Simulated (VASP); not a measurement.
# W: single point with LDA

Crystal: W.

```
W
1.0
    -0.96173    1.67700    1.67700
     1.67700   -0.96173    1.67700
     1.67700    1.67700   -0.96173
W
1
Direct
  0.00000 0.00000 0.00000
```

| Quantity | Value |
| --- | --- |
| Program | VASP 6.6.1 |
| Task | single point |
| Functional | LDA |
| Potentials or basis | VASP PAW LDA potentials, release 64 (W_sv) |
| Cutoff | 520 eV |
| k mesh | 22 × 22 × 22 |
| Occupations | gaussian, width 0.15 eV |
| Spin | no spin polarisation |
| Dipole correction | no |
| Further INCAR settings | ALGO = Fast; EDIFF = 1e-07; NBANDS = 13 |

- Pressure: 12.3 GPa
- Band gap on the k mesh: zero (bands 7 and 8 overlap by 3.08 eV)

Stress tensor (GPa, compression positive):
```
12.31 -7.23 -7.23
-7.23 12.31 -7.23
-7.23 -7.23 12.31
```

Levels at points of the mesh, in eV from the Fermi level:
```
           k point  band 3  band 4  band 5  band 6  band 7  band 8  band 9  band 10  band 11  band 12
(0.00, 0.00, 0.00)  -37.31  -37.31   -9.01   -4.79   -4.79    4.85    5.20     5.20    14.86    14.86
(0.50, 0.00, 0.00)  -37.26  -37.16   -5.39   -3.79   -0.59    0.91    1.18     5.54    10.44    14.14
(0.50, 0.50, 0.00)  -38.74  -37.06   -6.30   -3.22    1.63    2.06    4.61     6.14     8.29    15.19
(0.50, 0.50, 0.50)  -38.65  -38.47   -4.81   -4.81   -3.71    7.15    8.57     8.57    12.06    12.06
```

It took 2.1 min on 1 thread of Intel Xeon 6975P-C (shared host), peak memory 0.3 GiB.

Caveat: the cell stands under pressure; spin-orbit coupling is left out, which moves the levels of the heavy elements.
